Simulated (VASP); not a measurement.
Here is a VASP 6.6.1 calculation.

Contents of INCAR:

```
PREC = Accurate
ENCUT = 600
EDIFF = 1E-6
ISMEAR = 0
SIGMA = 0.1
LREAL = F
LASPH = T
NELM = 120
ALGO = Normal
ISIF = 2
LWAVE = F
LCHARG = T
GGA = PE
LELF = T
LVHAR = T
NBANDS = 12
GGA_COMPAT = F
```

Contents of KPOINTS:

```
Automatic mesh
0
Gamma
  8 8 8
```

The input POSCAR:

```
Cu
1.0
    0.0000000000      1.7850000000      1.7850000000
    1.7850000000      0.0000000000      1.7850000000
    1.7850000000      1.7850000000      0.0000000000
Cu
1
Direct
    0.0000000000      0.0000000000      0.0000000000
```

Potentials or basis: VASP PAW PBE potentials, release 64 (Cu).

Run with:

```sh
$ cat potpaw_PBE.64/Cu/POTCAR > POTCAR
$ mpirun -np 1 vasp_std > vasp.out
```

Problem. Predict the pressure.

Solution. 9.5 GPa.

Problem. What does it give for the band gap on the k mesh?

Solution. Zero (an odd number of electrons rules out a gap without spin polarisation).

Caveat: the k points lie up to 0.38 Å⁻¹ apart, too coarse for converged energies and pressures of a metal.

Time and hardware: the PBE single point behind this took 9.2 s of wall time on one MPI rank of Intel Xeon 8259CL. The host was shared, so the time is rough.
